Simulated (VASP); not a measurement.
# Ag in VASP: further runs

Ag is run at these levels: LDA; tasks: single point.

Program: VASP 6.6.1. These are calculated values, not measurements. Logs are shortened: lines on timing, memory, paths and dates and some standing lists are left out, and cuts for length are marked.

**1. The cell of the first run**

The cell holds a slab with vacuum, 4 atoms: a = 2.829 Å, b = 4.001 Å, c = 20.243 Å, α = 90.00°, β = 90.00°, γ = 90.00°.

**2. Single point, LDA**

INCAR reads:

```
PREC = Accurate ; ENCUT = 520
EDIFF = 1E-6 ; ISMEAR = -1
SIGMA = 0.1 ; LREAL = False
LASPH = True ; NELM = 80
ALGO = Normal ; ISIF = 2
LWAVE = False ; LCHARG = False
LDIPOL = True ; IDIPOL = 3
DIPOL = 0.5 0.5 0.500 ; NBANDS = 30
```

KPOINTS reads:

```
Automatic mesh
0
Gamma
  12 8 1
```

POSCAR reads:

```
Ag
1.0
    2.8289222034      0.0000000000      0.0000000000
    0.0000000000      4.0007001470      0.0000000000
    0.0000000000      0.0000000000     20.2434000000
Ag
4
Direct
    0.2500000000      0.2500000000      0.3951909436
    0.7500000000      0.7500000000      0.4650636476
    0.2500000000      0.2500000000      0.5349363520
    0.7500000000      0.7500000000      0.6048090564
```

Potentials or basis: VASP PAW LDA potentials, release 64 (Ag).

On the command line:

```console
> cat potpaw_LDA.64/Ag/POTCAR > POTCAR
> mpirun -np 1 vasp_std > vasp.out
```

OUTCAR:

```text
PREC = Accurate
   ENCUT = 520
   EDIFF = 1E-6
   ISMEAR = -1
   LREAL = False
   LASPH = True
   NELM = 80
   ISIF = 2

 ion  position               nearest neighbor table
   1  0.250  0.250  0.395-   3 2.83   2 2.83   2 2.83   2 2.83   2 2.83
   2  0.750  0.750  0.465-   1 2.83   1 2.83   1 2.83   1 2.83   3 2.83   3 2.83   3 2.83   3 2.83
                             4 2.83
   3  0.250  0.250  0.535-   1 2.83   4 2.83   4 2.83   4 2.83   4 2.83   2 2.83   2 2.83   2 2.83
                             2 2.83
   4  0.750  0.750  0.605-   3 2.83   3 2.83   3 2.83   3 2.83   2 2.83

  LATTYP: Found a simple orthorhombic cell.
 ALAT       =     2.8289222034
 B/A-ratio  =     1.4142135624
 C/A-ratio  =     7.1558701670

  Lattice vectors:

 A1 = (   2.8289222034,   0.0000000000,   0.0000000000)
 A2 = (   0.0000000000,   4.0007001470,   0.0000000000)
 A3 = (   0.0000000000,   0.0000000000,  20.2434000000)

Analysis of symmetry for initial positions (statically):
=====================================================================
 Subroutine PRICEL returns:
 Original cell was already a primitive cell.

 Routine SETGRP: Setting up the symmetry group for a
 simple orthorhombic supercell.

 Subroutine GETGRP returns: Found  8 space group operations
 (whereof  2 operations were pure point group operations)
 out of a pool of  8 trial point group operations.

The static configuration has the point symmetry S_2 .
 The point group associated with its full space group is D_2h.

Analysis of symmetry for dynamics (positions and initial velocities):
=====================================================================
 Subroutine PRICEL returns:
 Original cell was already a primitive cell.

 Routine SETGRP: Setting up the symmetry group for a
 simple orthorhombic supercell.

 Subroutine GETGRP returns: Found  8 space group operations
 (whereof  2 operations were pure point group operations)
 out of a pool of  8 trial point group operations.

The dynamic configuration has the point symmetry S_2 .
 The point group associated with its full space group is D_2h.

 Subroutine INISYM returns: Found  8 space group operations
 (whereof  2 operations are pure point group operations),
 and found     1 'primitive' translations

----------------------------------------------------------------------------------------

                                     Primitive cell

  volume of cell :     229.1081

  direct lattice vectors                    reciprocal lattice vectors
     2.828922203  0.000000000  0.000000000     0.353491517  0.000000000  0.000000000
     0.000000000  4.000700147  0.000000000     0.000000000  0.249956248  0.000000000
     0.000000000  0.000000000 20.243400000     0.000000000  0.000000000  0.049398816

  length of vectors
     2.828922203  4.000700147 20.243400000     0.353491517  0.249956248  0.049398816

  position of ions in fractional coordinates (direct lattice)
     0.250000000  0.250000000  0.395190944
     0.750000000  0.750000000  0.465063648
     0.250000000  0.250000000  0.534936352
     0.750000000  0.750000000  0.604809056

  ion indices of the primitive-cell ions
   primitive index   ion index
                 1           1
                 2           2
                 3           3
                 4           4

----------------------------------------------------------------------------------------

 KPOINTS: Automatic mesh

Automatic generation of k-mesh.
 Grid dimensions read from file:
 generate k-points for:   12    8    1

 Generating k-lattice:

  Cartesian coordinates                     Fractional coordinates (reciprocal lattice)
     0.029457626  0.000000000  0.000000000     0.083333333  0.000000000  0.000000000
     0.000000000  0.031244531  0.000000000     0.000000000  0.125000000  0.000000000
     0.000000000  0.000000000  0.049398816     0.000000000  0.000000000  1.000000000

  Length of vectors
     0.029457626  0.031244531  0.049398816

  Shift w.r.t. Gamma in fractional coordinates (k-lattice)
     0.000000000  0.000000000  0.000000000

 Subroutine IBZKPT returns following result:
 ===========================================

 Found     35 irreducible k-points:

 Following reciprocal coordinates:
            Coordinates               Weight
  0.000000  0.000000  0.000000      1.000000
  0.083333  0.000000  0.000000      2.000000
  0.166667  0.000000  0.000000      2.000000
  0.250000  0.000000  0.000000      2.000000
  0.333333  0.000000  0.000000      2.000000
  0.416667  0.000000  0.000000      2.000000
[... 16 lines left out ...]
  0.083333  0.375000  0.000000      4.000000
  0.166667  0.375000  0.000000      4.000000
 [... further k-points ...]
   k-points           NKPTS =     35   k-points in BZ     NKDIM =     35   number of bands    NBANDS=     30
   number of dos      NEDOS =    301   number of ions     NIONS =      4
   total plane-waves  NPLWV = 115200
   dimension x,y,z NGX =    24 NGY =   30 NGZ =  160
   dimension x,y,z NGXF=    48 NGYF=   60 NGZF=  320
   ions per type =               4
   NGX,Y,Z   is equivalent  to a cutoff of  14.10, 12.47, 13.14 a.u.
   NGXF,Y,Z  is equivalent  to a cutoff of  28.21, 24.93, 26.28 a.u.
 SYSTEM =  unknown system
   PREC   = accura    normal or accurate (medium, high low for compatibility)
   ISTART =      0    job   : 0-new  1-cont  2-samecut
   ICHARG =      2    charge: 1-file 2-atom 10-const
   ISPIN  =      1    spin polarized calculation?
   LNONCOLLINEAR =      F non collinear calculations
   LSORBIT =      F    spin-orbit coupling
   LASPH  =      T    aspherical Exc in radial PAW
   ENCUT  =  520.0 eV  38.22 Ry    6.18 a.u.   5.26  7.44 37.64*2*pi/ulx,y,z
   NELM   =     80;   NELMIN=  2; NELMDL= -5     # of ELM steps
   EDIFF  = 0.1E-05   stopping-criterion for ELM
   LREAL  =      F    real-space projection
   EDIFFG = 0.1E-04   stopping-criterion for IOM
   NSW    =      0    number of steps for IOM
   IBRION =     -1    ionic relax: 0-MD 1-quasi-New 2-CG
   NFREE  =      0    steps in history (QN), initial steepest desc. (CG)
   ISIF   =      2    stress and relaxation
   ISYM   =      2    0-nonsym 1-usesym 2-fastsym
   POTIM  = 0.5000    time-step for ionic-motion
   TEBEG  =    0.0;   TEEND  =   0.0 temperature during run
   PSTRESS=    0.0 pullay stress
   NELECT =      44.0000    total number of electrons
   NUPDOWN=      -1.0000    fix difference up-down
   EMIN   =  10.00;   EMAX   =-10.00  energy-range for DOS
   EFERMI =   0.00;   METHOD = LEGACY
   ISMEAR =    -1;   SIGMA  =   0.10  broadening in eV -4-tet -1-fermi 0-gaus
   EFERMI_NEDOS =   21; number of points for ismear=-14 and -15
   IALGO  =     38    algorithm
   IMIX   =      4    mixing-type and parameters
     AMIX     =   0.40;   BMIX     =  1.00
     AMIX_MAG =   1.60;   BMIX_MAG =  1.00
  volume/ion in A,a.u.               =      57.28       386.52
  Fermi-wavevector in a.u.,A,eV,Ry     =   0.944522  1.784888 12.138063  0.892122
  Thomas-Fermi vector in A             =   2.072335
   LORBIT       =      0    0 simple, 1 ext, 2 COOP (PROOUT), +10 PAW based schemes
   GGA     = CA    functional components
   LHFCALC =     F    Hartree Fock is set to
   AEXX    =    0.0000 exact exchange contribution
   IVDW    =     0    specifies the selected vdW correction
   LEPSILON=     F    determine dielectric tensor
   LRPA    =     F    only Hartree local field effects (RPA)
 non-spin polarized calculation
  energy-cutoff  :      520.00
  volume of cell :      229.11
 maximum number of plane-waves:      6206
 NGX is ok and might be reduce to    24

 number of electron      43.9999997 magnetization

 dipolmoment           0.000000      0.000000      0.000000 electrons x Angstroem

 Free energy of the ion-electron system (eV)
  ---------------------------------------------------
  ext. energy  EPLUGINS =         0.00000000
  ---------------------------------------------------
  free energy    TOTEN  =       -13.13557294 eV

  energy without entropy =      -13.08562053  energy(sigma->0) =      -13.11059673

 E-fermi :  -0.7189     XC(G=0):  -4.6445

 val. band max:       -0.7287120761   @ k =   0.1667   0.0000   0.0000
 cond. band min:      -0.6888518483   @ k =   0.1667   0.5000   0.0000
 fundamental gap:      0.0398602278
 Fermi energy:        -0.7188704508

 k-point     1 :       0.0000    0.0000    0.0000
  band No.  band energies     occupation
      1      -8.0946      2.00000
      2      -7.2044      2.00000
      3      -6.8614      2.00000
      4      -6.4301      2.00000
      5      -6.2028      2.00000
      6      -5.9264      2.00000
[... 22 lines left out ...]
     29       5.5349      0.00000
     30       6.3018      0.00000

 k-point     2 :       0.0833    0.0000    0.0000
  band No.  band energies     occupation
      1      -7.9506      2.00000
      2      -7.1007      2.00000
      3      -6.8131      2.00000
      4      -6.3099      2.00000
      5      -6.0629      2.00000
      6      -5.9864      2.00000
[... 22 lines left out ...]
     29       5.7153      0.00000
     30       6.4583      0.00000

 k-point     3 :       0.1667    0.0000    0.0000
  band No.  band energies     occupation
      1      -7.5675      2.00000
      2      -6.8886      2.00000
      3      -6.6317      2.00000
      4      -6.2513      2.00000
      5      -6.1797      2.00000
      6      -6.0739      2.00000
[... 22 lines left out ...]
     29       6.2347      0.00000
     30       6.7815      0.00000

 k-point     4 :       0.2500    0.0000    0.0000
  band No.  band energies     occupation
      1      -7.1491      2.00000
      2      -6.8186      2.00000
      3      -6.5497      2.00000
      4      -6.4585      2.00000
      5      -6.2468      2.00000
      6      -6.0034      2.00000
[... 616 lines left out ...]
     29       5.7396      0.00000
     30       5.8605      0.00000

 k-point    23 :       0.0833    0.3750    0.0000
  band No.  band energies     occupation
      1      -7.1781      2.00000
      2      -7.0073      2.00000
      3      -6.5237      2.00000
      4      -6.3737      2.00000
      5      -6.1598      2.00000
      6      -5.8657      2.00000
[... 22 lines left out ...]
     29       5.8718      0.00000
     30       5.9827      0.00000

 k-point    24 :       0.1667    0.3750    0.0000
  band No.  band energies     occupation
      1      -6.8446      2.00000
      2      -6.7004      2.00000
      3      -6.2805      2.00000
      4      -6.2730      2.00000
      5      -6.1502      2.00000
      6      -5.8419      2.00000
[... 22 lines left out ...]
     29       6.2676      0.00000
     30       6.3514      0.00000

 [... further k-points ...]

------------------------ aborting loop because EDIFF is reached ----------------------------------------

 vacuum level on the upper side and lower side of the slab       (xc-potential included)        -0.127        -0.127

  FORCE on cell =-STRESS in cart. coord.  units (eV):
  Direction    XX          YY          ZZ          XY          YZ          ZX
  --------------------------------------------------------------------------------------
  -------------------------------------------------------------------------------------
  Total       -2.8470865     -2.9403863     -1.0237726     -0.0000000      0.0000000      0.0000000
  in kB      -19.9099784    -20.5624332     -7.1593502     -0.0000000      0.0000000      0.0000000
  external PRESSURE =     -15.8772539 kB  Pullay stress =       0.0000000 kB

 VOLUME and BASIS-vectors are now :
 -----------------------------------------------------------------------------
  energy-cutoff  :      520.00
  volume of cell :      229.11
      direct lattice vectors                 reciprocal lattice vectors
     2.828922203  0.000000000  0.000000000     0.353491517  0.000000000  0.000000000
     0.000000000  4.000700147  0.000000000     0.000000000  0.249956248  0.000000000
     0.000000000  0.000000000 20.243400000     0.000000000  0.000000000  0.049398816

 POSITION                                       TOTAL-FORCE (eV/Angst)
 -----------------------------------------------------------------------------------
      0.70723      1.00018      8.00001         0.000000      0.000000      0.369898
      2.12169      3.00053      9.41447         0.000000     -0.000000     -0.408231
      0.70723      1.00018     10.82893         0.000000      0.000000      0.408231
      2.12169      3.00053     12.24339        -0.000000     -0.000000     -0.369898
 -----------------------------------------------------------------------------------
    total drift:                                0.000000      0.000000      0.000008

  FREE ENERGIE OF THE ION-ELECTRON SYSTEM (eV)
  ---------------------------------------------------
  free  energy   TOTEN  =       -13.1355729377 eV

  energy  without entropy=      -13.0856205321  energy(sigma->0) =      -13.11059673

 vacuum level on the upper side and lower side of the slab         3.740         3.740
```

Run time: 2.7 min. Hardware: 1 thread of AMD EPYC 9R45 (Zen 5), shared host; peak memory 0.33 GiB.

What came out:

* Free energy: -13.1356 eV
* Largest force: 0.408 eV/Å
* Band gap on the k mesh: zero (bands 22 and 23 overlap by 2.73 eV)

Forces on the atoms (eV/Å):
```
Ag   0.000  0.000  0.370
Ag   0.000  0.000 -0.408
Ag   0.000  0.000  0.408
Ag   0.000  0.000 -0.370
```

[end of part 1 of 2]

The gap in the log of VASP goes by the Fermi energy; the results here count the filled bands.